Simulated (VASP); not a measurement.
# Pr3B (Fm-3m) in VASP: single point with PBE

Aim: the single point of Pr3B with PBE.

All numbers are computed with VASP 6.6.1; they aren't measurements. Logs are shortened: lines on timing, memory, paths and dates and some standing lists are left out, and cuts for length are marked.

**1. The cell of the first run**

Symmetry: Fm-3m, No. 225, cubic system. The conventional cell has a = 7.439 Å, b = 7.439 Å, c = 7.439 Å, α = 90.00°, β = 90.00°, γ = 90.00°. Within 4.2 Å of Pr (site symmetry -43m) lie 10 Pr at 3.22 to 3.72 Å and 4 B at 3.22 Å. Within 4.2 Å of Pr (site symmetry m-3m) lie 8 Pr at 3.22 Å and 6 B at 3.72 Å. B (site symmetry m-3m) has 14 Pr at 3.22 to 3.72 Å within 4.2 Å.

**2. Single point, PBE**

Contents of INCAR:

```
SYSTEM = Pr3B
ALGO     = Normal         ! electronic algorithm
EDIFF    = 1E-6           ! SCF threshold, eV
ENCUT    = 520            ! plane-wave cutoff, eV
GGA      = PE             ! functional
ISIF     = 2              ! what is computed and relaxed
ISMEAR   = 0              ! smearing method
LASPH    = .TRUE.         ! aspherical terms in the spheres
LCHARG   = .FALSE.        ! write CHGCAR
LREAL    = .FALSE.        ! projectors in reciprocal space
LWAVE    = .FALSE.        ! write WAVECAR
NBANDS   = 29             ! bands
NELM     = 60             ! most SCF steps
PREC     = Accurate       ! precision mode
SIGMA    = 0.1            ! smearing width, eV
```

Contents of KPOINTS:

```
k-points
0
G
  4 4 4
  0 0 0
```

Contents of POSCAR:

```
Pr3B
1.0
    0.0000000000      3.7196621274      3.7196621274
    3.7196621274      0.0000000000      3.7196621274
    3.7196621274      3.7196621274      0.0000000000
Pr B
3 1
Direct
    0.7500000000      0.7500000000      0.7500000000
    0.2500000000      0.2500000000      0.2500000000
    0.0000000000      0.0000000000      0.0000000000
    0.5000000000      0.5000000000      0.5000000000
```

Potentials or basis: VASP PAW PBE potentials, release 64 (Pr, B).

Command:

```sh
$ cat potpaw_PBE.64/Pr/POTCAR potpaw_PBE.64/B/POTCAR > POTCAR
$ mpirun -np 1 vasp_std > vasp.out
```

OUTCAR:

```text
SYSTEM = Pr3B
   EDIFF = 1E-6
   ENCUT = 520
   GGA = PE
   ISIF = 2
   ISMEAR = 0
   LASPH = .TRUE.
   LREAL = .FALSE.
   NELM = 60
   PREC = Accurate

 ion  position               nearest neighbor table
   1  0.750  0.750  0.750-   3 3.22   3 3.22   3 3.22   3 3.22
   2  0.250  0.250  0.250-   3 3.22   3 3.22   3 3.22   3 3.22
   3  0.000  0.000  0.000-   1 3.22   2 3.22   1 3.22   1 3.22   1 3.22   2 3.22   2 3.22   2 3.22

   4  0.500  0.500  0.500-

  LATTYP: Found a face centered cubic cell.
 ALAT       =     7.4393242548

  Lattice vectors:

 A1 = (   0.0000000000,   3.7196621274,   3.7196621274)
 A2 = (   3.7196621274,   0.0000000000,   3.7196621274)
 A3 = (   3.7196621274,   3.7196621274,   0.0000000000)

Analysis of symmetry for initial positions (statically):
=====================================================================
 Subroutine PRICEL returns:
 Original cell was already a primitive cell.

 Routine SETGRP: Setting up the symmetry group for a
 face centered cubic supercell.

 Subroutine GETGRP returns: Found 48 space group operations
 (whereof 48 operations were pure point group operations)
 out of a pool of 48 trial point group operations.

The static configuration has the point symmetry O_h .

Analysis of symmetry for dynamics (positions and initial velocities):
=====================================================================
 Subroutine PRICEL returns:
 Original cell was already a primitive cell.

 Routine SETGRP: Setting up the symmetry group for a
 face centered cubic supercell.

 Subroutine GETGRP returns: Found 48 space group operations
 (whereof 48 operations were pure point group operations)
 out of a pool of 48 trial point group operations.

The dynamic configuration has the point symmetry O_h .

 Subroutine INISYM returns: Found 48 space group operations
 (whereof 48 operations are pure point group operations),
 and found     1 'primitive' translations

----------------------------------------------------------------------------------------

                                     Primitive cell

  volume of cell :     102.9296

  direct lattice vectors                    reciprocal lattice vectors
     0.000000000  3.719662127  3.719662127    -0.134420811  0.134420811  0.134420811
     3.719662127  0.000000000  3.719662127     0.134420811 -0.134420811  0.134420811
     3.719662127  3.719662127  0.000000000     0.134420811  0.134420811 -0.134420811

  length of vectors
     5.260396628  5.260396628  5.260396628     0.232823674  0.232823674  0.232823674

  position of ions in fractional coordinates (direct lattice)
     0.750000000  0.750000000  0.750000000
     0.250000000  0.250000000  0.250000000
     0.000000000  0.000000000  0.000000000
     0.500000000  0.500000000  0.500000000

  ion indices of the primitive-cell ions
   primitive index   ion index
                 1           1
                 2           2
                 3           3
                 4           4

----------------------------------------------------------------------------------------

 KPOINTS: k-points

Automatic generation of k-mesh.
 Grid dimensions read from file:
 generate k-points for:    4    4    4

 Generating k-lattice:

  Cartesian coordinates                     Fractional coordinates (reciprocal lattice)
    -0.033605203  0.033605203  0.033605203     0.250000000  0.000000000  0.000000000
     0.033605203 -0.033605203  0.033605203     0.000000000  0.250000000  0.000000000
     0.033605203  0.033605203 -0.033605203     0.000000000  0.000000000  0.250000000

  Length of vectors
     0.058205919  0.058205919  0.058205919

  Shift w.r.t. Gamma in fractional coordinates (k-lattice)
     0.000000000  0.000000000  0.000000000

 Subroutine IBZKPT returns following result:
 ===========================================

 Found      8 irreducible k-points:

 Following reciprocal coordinates:
            Coordinates               Weight
  0.000000  0.000000  0.000000      1.000000
  0.250000  0.000000  0.000000      8.000000
  0.500000  0.000000  0.000000      4.000000
  0.250000  0.250000  0.000000      6.000000
  0.500000  0.250000  0.000000     24.000000
 -0.250000  0.250000  0.000000     12.000000
  0.500000  0.500000  0.000000      3.000000
 -0.250000  0.500000  0.250000      6.000000
   k-points           NKPTS =      8   k-points in BZ     NKDIM =      8   number of bands    NBANDS=     29
   number of dos      NEDOS =    301   number of ions     NIONS =      4
   total plane-waves  NPLWV =  64000
   dimension x,y,z NGX =    40 NGY =   40 NGZ =   40
   dimension x,y,z NGXF=    80 NGYF=   80 NGZF=   80
   ions per type =               3   1
   NGX,Y,Z   is equivalent  to a cutoff of  12.64, 12.64, 12.64 a.u.
   NGXF,Y,Z  is equivalent  to a cutoff of  25.28, 25.28, 25.28 a.u.
 SYSTEM =  Pr3B
   PREC   = accura    normal or accurate (medium, high low for compatibility)
   ISTART =      0    job   : 0-new  1-cont  2-samecut
   ICHARG =      2    charge: 1-file 2-atom 10-const
   ISPIN  =      1    spin polarized calculation?
   LNONCOLLINEAR =      F non collinear calculations
   LSORBIT =      F    spin-orbit coupling
   LASPH  =      T    aspherical Exc in radial PAW
   ENCUT  =  520.0 eV  38.22 Ry    6.18 a.u.   9.78  9.78  9.78*2*pi/ulx,y,z
   NELM   =     60;   NELMIN=  2; NELMDL= -5     # of ELM steps
   EDIFF  = 0.1E-05   stopping-criterion for ELM
   LREAL  =      F    real-space projection
   EDIFFG = 0.1E-04   stopping-criterion for IOM
   NSW    =      0    number of steps for IOM
   IBRION =     -1    ionic relax: 0-MD 1-quasi-New 2-CG
   NFREE  =      0    steps in history (QN), initial steepest desc. (CG)
   ISIF   =      2    stress and relaxation
   ISYM   =      2    0-nonsym 1-usesym 2-fastsym
   POTIM  = 0.5000    time-step for ionic-motion
   TEBEG  =    0.0;   TEEND  =   0.0 temperature during run
   PSTRESS=    0.0 pullay stress
   NELECT =      42.0000    total number of electrons
   NUPDOWN=      -1.0000    fix difference up-down
   EMIN   =  10.00;   EMAX   =-10.00  energy-range for DOS
   EFERMI =   0.00;   METHOD = LEGACY
   ISMEAR =     0;   SIGMA  =   0.10  broadening in eV -4-tet -1-fermi 0-gaus
   EFERMI_NEDOS =   21; number of points for ismear=-14 and -15
   IALGO  =     38    algorithm
   IMIX   =      4    mixing-type and parameters
     AMIX     =   0.40;   BMIX     =  1.00
     AMIX_MAG =   1.60;   BMIX_MAG =  1.00
  volume/ion in A,a.u.               =      25.73       173.65
  Fermi-wavevector in a.u.,A,eV,Ry     =   1.214258  2.294616 20.060748  1.474423
  Thomas-Fermi vector in A             =   2.349684
   LORBIT       =      0    0 simple, 1 ext, 2 COOP (PROOUT), +10 PAW based schemes
   GGA     = PE    functional components
   LHFCALC =     F    Hartree Fock is set to
   AEXX    =    0.0000 exact exchange contribution
   IVDW    =     0    specifies the selected vdW correction
   LEPSILON=     F    determine dielectric tensor
   LRPA    =     F    only Hartree local field effects (RPA)
 non-spin polarized calculation
 Gauss-broadening in eV      SIGMA  =   0.10
  energy-cutoff  :      520.00
  volume of cell :      102.93
 maximum number of plane-waves:      2788
   NGX = 19   NGY = 19   NGZ = 19

 number of electron      42.0000004 magnetization

 Free energy of the ion-electron system (eV)
  ---------------------------------------------------
  ext. energy  EPLUGINS =         0.00000000
  ---------------------------------------------------
  free energy    TOTEN  =       -19.85725646 eV

  energy without entropy =      -19.69831237  energy(sigma->0) =      -19.77778441

 E-fermi :   6.3946     XC(G=0): -10.5099

 val. band max:        6.3909874710   @ k =   0.5000   0.2500   0.0000
 cond. band min:       6.3980049071   @ k =   0.2500   0.0000   0.0000
 fundamental gap:      0.0070174361
 Fermi energy:         6.3945985699

 k-point     1 :       0.0000    0.0000    0.0000
  band No.  band energies     occupation
      1     -29.5372      2.00000
      2     -29.1230      2.00000
      3     -28.9234      2.00000
      4     -11.8887      2.00000
      5     -11.8887      2.00000
      6     -11.8887      2.00000
[... 21 lines left out ...]
     28       6.7644      0.00000
     29       6.7647      0.00000

 k-point     2 :       0.2500    0.0000    0.0000
  band No.  band energies     occupation
      1     -29.4660      2.00000
      2     -29.1440      2.00000
      3     -28.9801      2.00000
      4     -12.0496      2.00000
      5     -12.0368      2.00000
      6     -12.0368      2.00000
[... 21 lines left out ...]
     28       6.7677      0.00000
     29       6.7683      0.00000

 k-point     3 :       0.5000    0.0000    0.0000
  band No.  band energies     occupation
      1     -29.3557      2.00000
      2     -29.1944      2.00000
      3     -29.0465      2.00000
      4     -12.1319      2.00000
      5     -12.1319      2.00000
      6     -12.0134      2.00000
[... 21 lines left out ...]
     28       6.6919      0.00003
     29       6.7150      0.00001

 k-point     4 :       0.2500    0.2500    0.0000
  band No.  band energies     occupation
      1     -29.4403      2.00000
      2     -29.1459      2.00000
      3     -29.0059      2.00000
      4     -12.2191      2.00000
      5     -12.2191      2.00000
      6     -11.8302      2.00000
[... 21 lines left out ...]
     28       6.7404      0.00000
     29       6.8452      0.00000

 k-point     5 :       0.5000    0.2500    0.0000
  band No.  band energies     occupation
      1     -29.3180      2.00000
      2     -29.1820      2.00000
      3     -29.0986      2.00000
      4     -12.2926      2.00000
      5     -12.2733      2.00000
      6     -11.8811      2.00000
[... 21 lines left out ...]
     28       6.7154      0.00001
     29       6.7465      0.00000

 k-point     6 :      -0.2500    0.2500    0.0000
  band No.  band energies     occupation
      1     -29.3671      2.00000
      2     -29.1697      2.00000
      3     -29.0597      2.00000
      4     -12.1841      2.00000
      5     -12.1468      2.00000
      6     -12.0667      2.00000
[... 21 lines left out ...]
     28       6.7060      0.00001
     29       6.7346      0.00000

 k-point     7 :       0.5000    0.5000    0.0000
  band No.  band energies     occupation
      1     -29.2178      2.00000
      2     -29.2140      2.00000
      3     -29.1686      2.00000
      4     -12.4133      2.00000
      5     -12.4133      2.00000
      6     -11.6745      2.00000
[... 21 lines left out ...]
     28       6.7717      0.00000
     29       6.7759      0.00000

 k-point     8 :      -0.2500    0.5000    0.2500
  band No.  band energies     occupation
      1     -29.2140      2.00000
      2     -29.1933      2.00000
      3     -29.1933      2.00000
      4     -12.4406      2.00000
      5     -12.0302      2.00000
      6     -12.0302      2.00000
[... 21 lines left out ...]
     28       6.7451      0.00000
     29       6.7881      0.00000

------------------------ aborting loop because EDIFF is reached ----------------------------------------

  FORCE on cell =-STRESS in cart. coord.  units (eV):
  Direction    XX          YY          ZZ          XY          YZ          ZX
  --------------------------------------------------------------------------------------
  -------------------------------------------------------------------------------------
  Total       -8.4384657     -8.4384657     -8.4384657      0.0000000     -0.0000000      0.0000000
  in kB     -131.3510644   -131.3510644   -131.3510644      0.0000000     -0.0000000      0.0000000
  external PRESSURE =    -131.3510644 kB  Pullay stress =       0.0000000 kB

 VOLUME and BASIS-vectors are now :
 -----------------------------------------------------------------------------
  energy-cutoff  :      520.00
  volume of cell :      102.93
      direct lattice vectors                 reciprocal lattice vectors
     0.000000000  3.719662127  3.719662127    -0.134420811  0.134420811  0.134420811
     3.719662127  0.000000000  3.719662127     0.134420811 -0.134420811  0.134420811
     3.719662127  3.719662127  0.000000000     0.134420811  0.134420811 -0.134420811

 POSITION                                       TOTAL-FORCE (eV/Angst)
 -----------------------------------------------------------------------------------
      5.57949      5.57949      5.57949         0.000000      0.000000      0.000000
      1.85983      1.85983      1.85983        -0.000000     -0.000000     -0.000000
      0.00000      0.00000      0.00000        -0.000000      0.000000      0.000000
      3.71966      3.71966      3.71966        -0.000000      0.000000      0.000000
 -----------------------------------------------------------------------------------
    total drift:                               -0.000000     -0.000000      0.000000

  FREE ENERGIE OF THE ION-ELECTRON SYSTEM (eV)
  ---------------------------------------------------
  free  energy   TOTEN  =       -19.8572564621 eV

  energy  without entropy=      -19.6983123669  energy(sigma->0) =      -19.77778441
```

It took 2.3 min on 1 thread of Intel Xeon Platinum 8375C at 2.90GHz (Ice Lake), shared host; peak memory 0.25 GiB.

Results:

- Free energy: -19.8573 eV
- Pressure: -13.1 GPa
- Band gap on the k mesh: zero (band 21 reaches 6.49 eV, above the bottom of band 22 at 6.31 eV)

Caveat: the k points lie up to 0.37 Å⁻¹ apart; spin-orbit coupling is left out, which moves the levels of the heavy elements; without U or exact exchange the f levels are misplaced, which can close gaps and shift moments and volumes. Spin polarisation is off, so any magnetic state and its effect on volume and gap are missing.
